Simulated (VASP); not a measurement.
Ni:

```
Ni
1.0
     0.00000    1.76200    1.76200
     1.76200    0.00000    1.76200
     1.76200    1.76200    0.00000
Ni
1
Direct
  0.00000 0.00000 0.00000
```

Base run:

- Program: VASP 6.6.1
- Functional: PBE
- Potentials or basis: VASP PAW PBE potentials, release 64 (Ni)
- Cutoff: 600 eV
- k mesh: 11 × 11 × 11
- Occupations: fermi-dirac, width 0.05 eV
- Spin: collinear spin, ferromagnetic start
- Starting moments: [2.0] μB

Its results: pressure -1.2 GPa; net moment 0.58 μB per cell; site moments Ni +0.59 μB.

Task: The run is repeated on the same cell with these changes: k mesh from 11 × 11 × 11 to 6 × 6 × 6. What comes out?

Result: Pressure -1.7 GPa; net moment 0.63 μB per cell; site moments Ni +0.65 μB.

Caveats: some runs use coarse meshes.

Timing: of two timed runs behind this (PBE single point), the shorter needed 6.7 s of wall time and the longer 17 s, on one MPI rank of Intel Xeon 8481C. The hosts were shared with other jobs, which can slow a run.
